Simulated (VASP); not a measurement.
# AgGeI4 (P1) in VASP: a series of runs

The runs below take AgGeI4 through single point, with PBE.

Everything below comes from runs of VASP 6.6.1. Logs are shortened: lines on timing, memory, paths and dates and some standing lists are left out, and cuts for length are marked.

### Step 1. The cell of the first run

The typed cell holds 6 atoms: a = 6.166 Å, b = 6.166 Å, c = 7.247 Å, α = 64.82°, β = 64.82°, γ = 90.00°.

### Step 2. Single point, PBE

File INCAR:

```
SYSTEM = AgGeI4
PREC = Accurate
ENCUT = 410
EDIFF = 1E-6
ISMEAR = -1
SIGMA = 0.1
LREAL = .FALSE.
LASPH = .TRUE.
NELM = 120
ALGO = Normal
ISIF = 2
LWAVE = .FALSE.
LCHARG = .TRUE.
GGA = PE
LELF = .TRUE.
LVHAR = .TRUE.
NBANDS = 36
GGA_COMPAT = .FALSE.
```

File KPOINTS:

```
regular mesh
0
G
  3 3 3
  0 0 0
```

File POSCAR:

```
AgGeI4
1.0
    0.0000000000      6.1655800000      0.0000000000
    6.1655800000      0.0000000000      0.0000000000
    3.0827900000      3.0827900000     -5.7888540000
I Ge Ag
4 1 1
Direct
    0.6384553558      0.6237295717      0.2483631475
    0.3723274723      0.8852876480      0.7538379790
    0.1154966529      0.1256317902      0.2491924999
    0.8712565421      0.3633815328      0.7495239991
    0.7497682609      0.2501002654      0.5033329567
    0.5011086267      0.5012435694     -0.0012625988
```

Potentials or basis: VASP PAW PBE potentials, release 64 (I, Ge_d, Ag).

Started as:

```bash
cat potpaw_PBE.64/I/POTCAR potpaw_PBE.64/Ge_d/POTCAR potpaw_PBE.64/Ag/POTCAR > POTCAR
mpirun -np 1 vasp_std > vasp.out
```

OUTCAR:

```text
SYSTEM = AgGeI4
   PREC = Accurate
   ENCUT = 410
   EDIFF = 1E-6
   ISMEAR = -1
   LREAL = .FALSE.
   LASPH = .TRUE.
   NELM = 120
   ISIF = 2
   GGA = PE

 ion  position               nearest neighbor table
   1  0.638  0.624  0.248-   5 2.58   6 2.65
   2  0.372  0.885  0.754-   5 2.59   6 2.65
   3  0.115  0.126  0.249-   5 2.60   6 2.66
   4  0.871  0.363  0.750-   5 2.54   6 2.64
   5  0.750  0.250  0.503-   4 2.54   1 2.58   2 2.59   3 2.60
   6  0.501  0.501  0.999-   4 2.64   2 2.65   1 2.65   3 2.66

  LATTYP: Found a body centered tetragonal cell.
 ALAT       =     6.1655800000
 C/A-ratio  =     1.8777970605

  Lattice vectors:

 A1 = (  -3.0827900000,   3.0827900000,   5.7888540000)
 A2 = (   3.0827900000,  -3.0827900000,   5.7888540000)
 A3 = (   3.0827900000,   3.0827900000,  -5.7888540000)

Analysis of symmetry for initial positions (statically):
=====================================================================
 Subroutine PRICEL returns:
 Original cell was already a primitive cell.

 Routine SETGRP: Setting up the symmetry group for a
 body centered tetragonal supercell.

 Subroutine GETGRP returns: Found  1 space group operations
 (whereof  1 operations were pure point group operations)
 out of a pool of 16 trial point group operations.

The static configuration has the point symmetry C_1 .

Analysis of symmetry for dynamics (positions and initial velocities):
=====================================================================
 Subroutine PRICEL returns:
 Original cell was already a primitive cell.

 Routine SETGRP: Setting up the symmetry group for a
 body centered tetragonal supercell.

 Subroutine GETGRP returns: Found  1 space group operations
 (whereof  1 operations were pure point group operations)
 out of a pool of 16 trial point group operations.

The dynamic configuration has the point symmetry C_1 .

 Subroutine INISYM returns: Found  1 space group operations
 (whereof  1 operations are pure point group operations),
 and found     1 'primitive' translations

----------------------------------------------------------------------------------------

                                     Primitive cell

  volume of cell :     220.0597

  direct lattice vectors                    reciprocal lattice vectors
     0.000000000  6.165580000  0.000000000     0.000000000  0.162190743  0.086372881
     6.165580000  0.000000000  0.000000000     0.162190743  0.000000000  0.086372881
     3.082790000  3.082790000 -5.788854000     0.000000000  0.000000000 -0.172745763

  length of vectors
     6.165580000  6.165580000  7.246931696     0.183755576  0.183755576  0.172745763

  position of ions in fractional coordinates (direct lattice)
     0.638455356  0.623729572  0.248363148
     0.372327472  0.885287648  0.753837979
     0.115496653  0.125631790  0.249192500
     0.871256542  0.363381533  0.749523999
     0.749768261  0.250100265  0.503332957
     0.501108627  0.501243569  0.998737401

  ion indices of the primitive-cell ions
   primitive index   ion index
                 1           1
                 2           2
                 3           3
                 4           4
                 5           5
                 6           6

----------------------------------------------------------------------------------------

 KPOINTS: regular mesh

Automatic generation of k-mesh.
 Grid dimensions read from file:
 generate k-points for:    3    3    3

 Generating k-lattice:

  Cartesian coordinates                     Fractional coordinates (reciprocal lattice)
     0.000000000  0.054063581  0.028790960     0.333333333  0.000000000  0.000000000
     0.054063581  0.000000000  0.028790960     0.000000000  0.333333333  0.000000000
     0.000000000  0.000000000 -0.057581921     0.000000000  0.000000000  0.333333333

  Length of vectors
     0.061251859  0.061251859  0.057581921

  Shift w.r.t. Gamma in fractional coordinates (k-lattice)
     0.000000000  0.000000000  0.000000000

 Subroutine IBZKPT returns following result:
 ===========================================

 Found     14 irreducible k-points:

 Following reciprocal coordinates:
            Coordinates               Weight
  0.000000  0.000000  0.000000      1.000000
  0.333333  0.000000  0.000000      2.000000
  0.000000 -0.333333 -0.333333      2.000000
 -0.333333  0.000000 -0.333333      2.000000
  0.000000  0.333333  0.000000      2.000000
  0.333333  0.333333  0.000000      2.000000
  0.333333 -0.333333 -0.333333      2.000000
 -0.333333 -0.333333  0.333333      2.000000
 -0.333333  0.333333 -0.333333      2.000000
 -0.333333  0.333333  0.000000      2.000000
  0.333333  0.333333  0.333333      2.000000
  0.000000  0.000000  0.333333      2.000000
 -0.333333  0.000000  0.333333      2.000000
  0.000000  0.333333 -0.333333      2.000000
   k-points           NKPTS =     14   k-points in BZ     NKDIM =     14   number of bands    NBANDS=     36
   number of dos      NEDOS =    301   number of ions     NIONS =      6
   total plane-waves  NPLWV =  84672
   dimension x,y,z NGX =    42 NGY =   42 NGZ =   48
   dimension x,y,z NGXF=    84 NGYF=   84 NGZF=   96
   ions per type =               4   1   1
   NGX,Y,Z   is equivalent  to a cutoff of  11.32, 11.32, 11.01 a.u.
   NGXF,Y,Z  is equivalent  to a cutoff of  22.65, 22.65, 22.02 a.u.
 SYSTEM =  AgGeI4
   PREC   = accura    normal or accurate (medium, high low for compatibility)
   ISTART =      0    job   : 0-new  1-cont  2-samecut
   ICHARG =      2    charge: 1-file 2-atom 10-const
   ISPIN  =      1    spin polarized calculation?
   LNONCOLLINEAR =      F non collinear calculations
   LSORBIT =      F    spin-orbit coupling
   LASPH  =      T    aspherical Exc in radial PAW
   ENCUT  =  410.0 eV  30.13 Ry    5.49 a.u.  10.18 10.18 11.96*2*pi/ulx,y,z
   NELM   =    120;   NELMIN=  2; NELMDL= -5     # of ELM steps
   EDIFF  = 0.1E-05   stopping-criterion for ELM
   LREAL  =      F    real-space projection
[... 7 lines left out ...]
   TEBEG  =    0.0;   TEEND  =   0.0 temperature during run
   PSTRESS=    0.0 pullay stress
   NELECT =      53.0000    total number of electrons
   NUPDOWN=      -1.0000    fix difference up-down
   EMIN   =  10.00;   EMAX   =-10.00  energy-range for DOS
   EFERMI =   0.00;   METHOD = LEGACY
   ISMEAR =    -1;   SIGMA  =   0.10  broadening in eV -4-tet -1-fermi 0-gaus
   EFERMI_NEDOS =   21; number of points for ismear=-14 and -15
   IALGO  =     38    algorithm
   IMIX   =      4    mixing-type and parameters
     AMIX     =   0.40;   BMIX     =  1.00
     AMIX_MAG =   1.60;   BMIX_MAG =  1.00
  volume/ion in A,a.u.               =      36.68       247.51
  Fermi-wavevector in a.u.,A,eV,Ry     =   1.018560  1.924799 14.115562  1.037465
  Thomas-Fermi vector in A             =   2.152024
   LORBIT       =      0    0 simple, 1 ext, 2 COOP (PROOUT), +10 PAW based schemes
   GGA     = PE    functional components
   LHFCALC =     F    Hartree Fock is set to
   AEXX    =    0.0000 exact exchange contribution
   IVDW    =     0    specifies the selected vdW correction
   LEPSILON=     F    determine dielectric tensor
   LRPA    =     F    only Hartree local field effects (RPA)
 non-spin polarized calculation
  energy-cutoff  :      410.00
  volume of cell :      220.06
 maximum number of plane-waves:      4167
 NGX is ok and might be reduce to    42

 number of electron      53.0000011 magnetization

 Free energy of the ion-electron system (eV)
  ---------------------------------------------------
  ext. energy  EPLUGINS =         0.00000000
  ---------------------------------------------------
  free energy    TOTEN  =       -13.89319142 eV

  energy without entropy =      -13.78275086  energy(sigma->0) =      -13.83797114

 E-fermi :   4.0060     XC(G=0):  -8.2512

 val. band max:        3.9452572726   @ k =   0.3333   0.3333   0.3333
 cond. band min:       4.0755698461   @ k =   0.0000   0.3333  -0.3333
 fundamental gap:      0.1303125735
 Fermi energy:         4.0059801112

 k-point     1 :       0.0000    0.0000    0.0000
  band No.  band energies     occupation
      1     -21.6034      2.00000
      2     -21.5987      2.00000
      3     -21.5973      2.00000
      4     -21.5759      2.00000
      5     -21.5731      2.00000
      6     -10.3963      2.00000
[... 28 lines left out ...]
     35       9.1519      0.00000
     36      10.5369      0.00000

 k-point     2 :       0.3333    0.0000    0.0000
  band No.  band energies     occupation
      1     -21.6034      2.00000
      2     -21.5987      2.00000
      3     -21.5973      2.00000
      4     -21.5759      2.00000
      5     -21.5731      2.00000
      6     -10.2375      2.00000
[... 28 lines left out ...]
     35       9.6202      0.00000
     36      10.1269      0.00000

 k-point     3 :       0.0000   -0.3333   -0.3333
  band No.  band energies     occupation
      1     -21.6034      2.00000
      2     -21.5987      2.00000
      3     -21.5973      2.00000
      4     -21.5759      2.00000
      5     -21.5731      2.00000
      6     -10.2296      2.00000
[... 28 lines left out ...]
     35       9.6248      0.00000
     36      10.1351      0.00000
[... 352 lines left out ...]
 k-point    13 :      -0.3333    0.0000    0.3333
  band No.  band energies     occupation
      1     -21.6034      2.00000
      2     -21.5987      2.00000
      3     -21.5973      2.00000
      4     -21.5759      2.00000
      5     -21.5731      2.00000
      6     -10.1210      2.00000
[... 28 lines left out ...]
     35       9.5295      0.00000
     36       9.5595      0.00000

 k-point    14 :       0.0000    0.3333   -0.3333
  band No.  band energies     occupation
      1     -21.6034      2.00000
      2     -21.5987      2.00000
      3     -21.5973      2.00000
      4     -21.5759      2.00000
      5     -21.5731      2.00000
      6     -10.1194      2.00000
[... 28 lines left out ...]
     35       9.4966      0.00000
     36       9.5675      0.00000

------------------------ aborting loop because EDIFF is reached ----------------------------------------

  FORCE on cell =-STRESS in cart. coord.  units (eV):
  Direction    XX          YY          ZZ          XY          YZ          ZX
  --------------------------------------------------------------------------------------
  -------------------------------------------------------------------------------------
  Total        8.9659357      8.9650309      8.1765896      0.2392685     -0.3616484     -0.2651476
  in kB       65.2778335     65.2712462     59.5308811      1.7420297     -2.6330354     -1.9304465
  external PRESSURE =      63.3599869 kB  Pullay stress =       0.0000000 kB

 VOLUME and BASIS-vectors are now :
 -----------------------------------------------------------------------------
  energy-cutoff  :      410.00
  volume of cell :      220.06
      direct lattice vectors                 reciprocal lattice vectors
     0.000000000  6.165580000  0.000000000     0.000000000  0.162190743  0.086372881
     6.165580000  0.000000000  0.000000000     0.162190743  0.000000000  0.086372881
     3.082790000  3.082790000 -5.788854000     0.000000000  0.000000000 -0.172745763

 POSITION                                       TOTAL-FORCE (eV/Angst)
 -----------------------------------------------------------------------------------
      4.61131      4.70210     -1.43774         1.265848     -0.064284      0.063978
      7.78224      4.61954     -4.36386        -0.020677     -1.223839     -0.037572
      1.54280      1.48031     -1.44254        -1.173128      0.019928      0.016238
      4.55108      7.68243     -4.33889         0.227638      1.492332     -0.228823
      3.09368      6.17443     -2.91372        -0.311918     -0.181630      0.236102
      6.16935      6.16852     -5.78154         0.012237     -0.042507     -0.049923
 -----------------------------------------------------------------------------------
    total drift:                               -0.000949     -0.000743      0.001838

  FREE ENERGIE OF THE ION-ELECTRON SYSTEM (eV)
  ---------------------------------------------------
  free  energy   TOTEN  =       -13.8931914244 eV

  energy  without entropy=      -13.7827508551  energy(sigma->0) =      -13.83797114
```

It took 2.1 min on 1 thread of Intel Xeon (Emerald Rapids), shared host; peak memory 0.31 GiB.

Results:

* Free energy: -13.8932 eV
* Pressure: 6.3 GPa
* Largest force: 1.527 eV/Å
* Band gap on the k mesh: zero (an odd number of electrons rules out a gap without spin polarisation)

Forces in eV/Å, atoms in the order of the input:
```
I    1.266 -0.064  0.064
I   -0.021 -1.224 -0.038
I   -1.173  0.020  0.016
I    0.228  1.492 -0.229
Ge  -0.312 -0.182  0.236
Ag   0.012 -0.043 -0.050
```

Caveat: the k points lie up to 0.38 Å⁻¹ apart, too coarse for converged energies and pressures of a metal; spin-orbit coupling is left out, which moves the levels of the heavy elements; an odd number of electrons without spin polarisation forces a metal; a magnetic or distorted state may lie lower.

(Continued in part 2 of 2.)

The gap in the log of VASP goes by the Fermi energy; the results here count the filled bands.